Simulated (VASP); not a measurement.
# Au (Fm-3m) in VASP: notebook

The runs below take Au through single point, with PBE, LDA.

All numbers are computed with VASP 6.6.1; they aren't measurements. Logs are shortened: lines on timing, memory, paths and dates and some standing lists are left out, and cuts for length are marked.

## 1. The cell of the first run

The structure is cubic, space group Fm-3m (No. 225). Conventional cell: a = 4.157 Å, b = 4.157 Å, c = 4.157 Å, α = 90.00°, β = 90.00°, γ = 90.00°. Within 3.9 Å of Au (site symmetry m-3m) lie 12 Au at 2.94 Å.

## 2. Single point, PBE

INCAR reads:

```
SYSTEM = Au
PREC     = Accurate       ! precision mode
ENCUT    = 500            ! plane-wave cutoff, eV
EDIFF    = 1E-6           ! SCF threshold, eV
ISMEAR   = -1             ! smearing method
SIGMA    = 0.03           ! smearing width, eV
LREAL    = .False.        ! projectors in reciprocal space
LASPH    = .True.         ! aspherical terms in the spheres
NELM     = 120            ! most SCF steps
ALGO     = Normal         ! electronic algorithm
ISIF     = 2              ! what is computed and relaxed
LWAVE    = .False.        ! write WAVECAR
LCHARG   = .False.        ! write CHGCAR
GGA      = PE             ! functional
NBANDS   = 12             ! bands
GGA_COMPAT= .False.
```

KPOINTS reads:

```
regular mesh
0
Gamma
  14 14 14
  0 0 0
```

POSCAR reads:

```
Au
1.0
    0.0000000000      2.0782666843      2.0782666843
    2.0782666843      0.0000000000      2.0782666843
    2.0782666843      2.0782666843      0.0000000000
Au
1
Direct
    0.0000000000      0.0000000000      0.0000000000
```

Potentials or basis: VASP PAW PBE potentials, release 64 (Au).

Launch:

```bash
$ cat potpaw_PBE.64/Au/POTCAR > POTCAR
$ mpirun -np 1 vasp_std > vasp.out
```

OUTCAR:

```text
SYSTEM = Au
   PREC = Accurate
   ENCUT = 500
   EDIFF = 1E-6
   ISMEAR = -1
   LREAL = .False.
   LASPH = .True.
   NELM = 120
   ISIF = 2
   GGA = PE

 ion  position               nearest neighbor table
   1  0.000  0.000  0.000-

  LATTYP: Found a face centered cubic cell.
 ALAT       =     4.1565333686

  Lattice vectors:

 A1 = (   0.0000000000,   2.0782666843,   2.0782666843)
 A2 = (   2.0782666843,   0.0000000000,   2.0782666843)
 A3 = (   2.0782666843,   2.0782666843,   0.0000000000)

Analysis of symmetry for initial positions (statically):
=====================================================================
 Subroutine PRICEL returns:
 Original cell was already a primitive cell.

 Routine SETGRP: Setting up the symmetry group for a
 face centered cubic supercell.

 Subroutine GETGRP returns: Found 48 space group operations
 (whereof 48 operations were pure point group operations)
 out of a pool of 48 trial point group operations.

The static configuration has the point symmetry O_h .

Analysis of symmetry for dynamics (positions and initial velocities):
=====================================================================
 Subroutine PRICEL returns:
 Original cell was already a primitive cell.

 Routine SETGRP: Setting up the symmetry group for a
 face centered cubic supercell.

 Subroutine GETGRP returns: Found 48 space group operations
 (whereof 48 operations were pure point group operations)
 out of a pool of 48 trial point group operations.

The dynamic configuration has the point symmetry O_h .

 Subroutine INISYM returns: Found 48 space group operations
 (whereof 48 operations are pure point group operations),
 and found     1 'primitive' translations

----------------------------------------------------------------------------------------

                                     Primitive cell

  volume of cell :      17.9529

  direct lattice vectors                    reciprocal lattice vectors
     0.000000000  2.078266684  2.078266684    -0.240585101  0.240585101  0.240585101
     2.078266684  0.000000000  2.078266684     0.240585101 -0.240585101  0.240585101
     2.078266684  2.078266684  0.000000000     0.240585101  0.240585101 -0.240585101

  length of vectors
     2.939112931  2.939112931  2.939112931     0.416705618  0.416705618  0.416705618

  position of ions in fractional coordinates (direct lattice)
     0.000000000  0.000000000  0.000000000

  ion indices of the primitive-cell ions
   primitive index   ion index
                 1           1

----------------------------------------------------------------------------------------

 KPOINTS: regular mesh

Automatic generation of k-mesh.
 Grid dimensions read from file:
 generate k-points for:   14   14   14

 Generating k-lattice:

  Cartesian coordinates                     Fractional coordinates (reciprocal lattice)
    -0.017184650  0.017184650  0.017184650     0.071428571  0.000000000  0.000000000
     0.017184650 -0.017184650  0.017184650     0.000000000  0.071428571  0.000000000
     0.017184650  0.017184650 -0.017184650     0.000000000  0.000000000  0.071428571

  Length of vectors
     0.029764687  0.029764687  0.029764687

  Shift w.r.t. Gamma in fractional coordinates (k-lattice)
     0.000000000  0.000000000  0.000000000

 Subroutine IBZKPT returns following result:
 ===========================================

 Found    104 irreducible k-points:

 Following reciprocal coordinates:
            Coordinates               Weight
  0.000000  0.000000  0.000000      1.000000
  0.071429  0.000000  0.000000      8.000000
  0.142857  0.000000  0.000000      8.000000
  0.214286  0.000000  0.000000      8.000000
  0.285714  0.000000  0.000000      8.000000
  0.357143  0.000000  0.000000      8.000000
[... 16 lines left out ...]
  0.214286  0.142857  0.000000     24.000000
  0.285714  0.142857  0.000000     24.000000
 [... further k-points ...]
   k-points           NKPTS =    104   k-points in BZ     NKDIM =    104   number of bands    NBANDS=     12
   number of dos      NEDOS =    301   number of ions     NIONS =      1
   total plane-waves  NPLWV =  13824
   dimension x,y,z NGX =    24 NGY =   24 NGZ =   24
   dimension x,y,z NGXF=    48 NGYF=   48 NGZF=   48
   ions per type =               1
   NGX,Y,Z   is equivalent  to a cutoff of  13.58, 13.58, 13.58 a.u.
   NGXF,Y,Z  is equivalent  to a cutoff of  27.15, 27.15, 27.15 a.u.
 SYSTEM =  Au
   PREC   = accura    normal or accurate (medium, high low for compatibility)
   ISTART =      0    job   : 0-new  1-cont  2-samecut
   ICHARG =      2    charge: 1-file 2-atom 10-const
   ISPIN  =      1    spin polarized calculation?
   LNONCOLLINEAR =      F non collinear calculations
   LSORBIT =      F    spin-orbit coupling
   LASPH  =      T    aspherical Exc in radial PAW
   ENCUT  =  500.0 eV  36.75 Ry    6.06 a.u.   5.36  5.36  5.36*2*pi/ulx,y,z
   NELM   =    120;   NELMIN=  2; NELMDL= -5     # of ELM steps
   EDIFF  = 0.1E-05   stopping-criterion for ELM
   LREAL  =      F    real-space projection
   EDIFFG = 0.1E-04   stopping-criterion for IOM
   NSW    =      0    number of steps for IOM
   IBRION =     -1    ionic relax: 0-MD 1-quasi-New 2-CG
   NFREE  =      0    steps in history (QN), initial steepest desc. (CG)
   ISIF   =      2    stress and relaxation
   ISYM   =      2    0-nonsym 1-usesym 2-fastsym
   POTIM  = 0.5000    time-step for ionic-motion
   TEBEG  =    0.0;   TEEND  =   0.0 temperature during run
   PSTRESS=    0.0 pullay stress
   NELECT =      11.0000    total number of electrons
   NUPDOWN=      -1.0000    fix difference up-down
   EMIN   =  10.00;   EMAX   =-10.00  energy-range for DOS
   EFERMI =   0.00;   METHOD = LEGACY
   ISMEAR =    -1;   SIGMA  =   0.03  broadening in eV -4-tet -1-fermi 0-gaus
   EFERMI_NEDOS =   21; number of points for ismear=-14 and -15
   IALGO  =     38    algorithm
   IMIX   =      4    mixing-type and parameters
     AMIX     =   0.40;   BMIX     =  1.00
     AMIX_MAG =   1.60;   BMIX_MAG =  1.00
  volume/ion in A,a.u.               =      17.95       121.15
  Fermi-wavevector in a.u.,A,eV,Ry     =   1.390468  2.627604 26.305536  1.933402
  Thomas-Fermi vector in A             =   2.514400
   LORBIT       =      0    0 simple, 1 ext, 2 COOP (PROOUT), +10 PAW based schemes
   GGA     = PE    functional components
   LHFCALC =     F    Hartree Fock is set to
   AEXX    =    0.0000 exact exchange contribution
   IVDW    =     0    specifies the selected vdW correction
   LEPSILON=     F    determine dielectric tensor
   LRPA    =     F    only Hartree local field effects (RPA)
 non-spin polarized calculation
  energy-cutoff  :      500.00
  volume of cell :       17.95
 maximum number of plane-waves:       471
 NGX is ok and might be reduce to    24
   NGX = 11   NGY = 11   NGZ = 11

 number of electron      11.0000002 magnetization

 Free energy of the ion-electron system (eV)
  ---------------------------------------------------
  ext. energy  EPLUGINS =         0.00000000
  ---------------------------------------------------
  free energy    TOTEN  =        -3.21844479 eV

  energy without entropy =       -3.21779213  energy(sigma->0) =       -3.21811846

 E-fermi :   8.5453     XC(G=0): -12.4076

 val. band max:        8.4667345714   @ k =   0.5000   0.0714   0.0000
 cond. band min:       8.6125564950   @ k =   0.5000   0.3571   0.1429
 fundamental gap:      0.1458219236
 Fermi energy:         8.5453091961

 k-point     1 :       0.0000    0.0000    0.0000
  band No.  band energies     occupation
      1      -0.6881      2.00000
      2       4.2044      2.00000
      3       4.2044      2.00000
      4       4.2044      2.00000
      5       5.5855      2.00000
      6       5.5855      2.00000
      7      23.2096      0.00000
      8      26.9097      0.00000
      9      26.9097      0.00000
     10      26.9097      0.00000
     11      31.6510      0.00000
     12      35.7410      0.00000

 k-point     2 :       0.0714    0.0000    0.0000
  band No.  band energies     occupation
      1      -0.5185      2.00000
      2       4.1531      2.00000
      3       4.2603      2.00000
      4       4.2603      2.00000
      5       5.5617      2.00000
      6       5.5617      2.00000
      7      23.3875      0.00000
      8      25.8068      0.00000
      9      27.0928      0.00000
     10      27.0928      0.00000
     11      32.3533      0.00000
     12      34.2281      0.00000

 k-point     3 :       0.1429    0.0000    0.0000
  band No.  band energies     occupation
      1      -0.0330      2.00000
      2       4.0407      2.00000
      3       4.3894      2.00000
      4       4.3894      2.00000
      5       5.5322      2.00000
      6       5.5322      2.00000
      7      23.2257      0.00000
      8      24.2209      0.00000
      9      27.5709      0.00000
     10      27.5709      0.00000
     11      30.9881      0.00000
     12      33.1162      0.00000
[... 286 lines left out ...]
 k-point    23 :       0.2143    0.1429    0.0000
  band No.  band energies     occupation
      1       0.7400      2.00000
      2       3.6229      2.00000
      3       4.6804      2.00000
      4       4.7706      2.00000
      5       5.1609      2.00000
      6       5.8821      2.00000
      7      23.0118      0.00000
      8      24.6427      0.00000
      9      25.1285      0.00000
     10      26.4758      0.00000
     11      29.0236      0.00000
     12      32.7817      0.00000

 k-point    24 :       0.2857    0.1429    0.0000
  band No.  band energies     occupation
      1       1.4436      2.00000
      2       3.5527      2.00000
      3       4.4726      2.00000
      4       4.8391      2.00000
      5       5.6417      2.00000
      6       6.1042      2.00000
      7      20.2727      0.00000
      8      24.5300      0.00000
      9      24.5652      0.00000
     10      26.4978      0.00000
     11      29.0645      0.00000
     12      32.6765      0.00000

 [... further k-points ...]
[... 5 lines left out ...]
  --------------------------------------------------------------------------------------
  -------------------------------------------------------------------------------------
  Total       -0.0235046     -0.0235046     -0.0235046     -0.0000000      0.0000000      0.0000000
  in kB       -2.0976376     -2.0976376     -2.0976376     -0.0000000      0.0000000      0.0000000
  external PRESSURE =      -2.0976376 kB  Pullay stress =       0.0000000 kB

 VOLUME and BASIS-vectors are now :
 -----------------------------------------------------------------------------
  energy-cutoff  :      500.00
  volume of cell :       17.95
      direct lattice vectors                 reciprocal lattice vectors
     0.000000000  2.078266684  2.078266684    -0.240585101  0.240585101  0.240585101
     2.078266684  0.000000000  2.078266684     0.240585101 -0.240585101  0.240585101
     2.078266684  2.078266684  0.000000000     0.240585101  0.240585101 -0.240585101

 POSITION                                       TOTAL-FORCE (eV/Angst)
 -----------------------------------------------------------------------------------
      0.00000      0.00000      0.00000        -0.000000      0.000000     -0.000000
 -----------------------------------------------------------------------------------
    total drift:                                0.000000      0.000000     -0.000000

  FREE ENERGIE OF THE ION-ELECTRON SYSTEM (eV)
  ---------------------------------------------------
  free  energy   TOTEN  =        -3.2184447879 eV

  energy  without entropy=       -3.2177921306  energy(sigma->0) =       -3.21811846
```

Wall time 12 s (1 thread of Intel Xeon 8481C, shared host); peak memory 0.15 GiB.

What came out:

- Free energy: -3.2184 eV
- Pressure: -0.2 GPa
- Band gap on the k mesh: zero (an odd number of electrons rules out a gap without spin polarisation)

Caveat: spin-orbit coupling is left out, which moves the levels of the heavy elements.

## 3. Single point, LDA

INCAR reads:

```
  PREC = Accurate
  ENCUT = 500
  EDIFF = 1E-6
  ISMEAR = -1
  SIGMA = 0.03
  LREAL = False
  LASPH = True
  NELM = 120
  ALGO = Normal
  ISIF = 2
  LWAVE = False
  LCHARG = True
  LELF = True
  LVHAR = True
  NBANDS = 12
  GGA_COMPAT = False
```

KPOINTS reads:

```
Automatic mesh
0
Gamma
  14 14 14
```

POSCAR reads:

```
Au
1.0
    0.0000000000      2.0782666844      2.0782666844
    2.0782666844      0.0000000000      2.0782666844
    2.0782666844      2.0782666844      0.0000000000
Au
1
Direct
    0.0000000000      0.0000000000      0.0000000000
```

Potentials or basis: VASP PAW LDA potentials, release 64 (Au).

Launch:

```bash
$ cat potpaw_LDA.64/Au/POTCAR > POTCAR
$ mpirun -np 1 vasp_std > vasp.out
```

It took 12 s on 1 thread of Intel Xeon 8481C, shared host; peak memory 0.14 GiB.

It converged, with:

```
Free energy            : -4.3899 eV
Pressure               : -12.0 GPa
Band gap on the k mesh : zero (an odd number of electrons rules out a gap without spin polarisation)
```

Levels at points of the mesh, in eV from the Fermi level:
| k point | band 4 | band 5 | band 6 | band 7 | band 8 | band 9 |
| --- | --- | --- | --- | --- | --- | --- |
| (0.00, 0.00, 0.00) | -4.34 | -2.94 | -2.94 | 14.65 | 18.30 | 18.30 |
| (0.50, 0.00, 0.00) | -1.83 | -1.83 | -0.67 | 2.87 | 14.09 | 16.72 |
| (0.50, 0.50, 0.00) | -1.54 | -1.54 | 1.20 | 5.43 | 9.87 | 9.87 |

Caveat: the cell stands under tension; spin-orbit coupling is left out, which moves the levels of the heavy elements.

The gap in the log of VASP goes by the Fermi energy; the results here count the filled bands.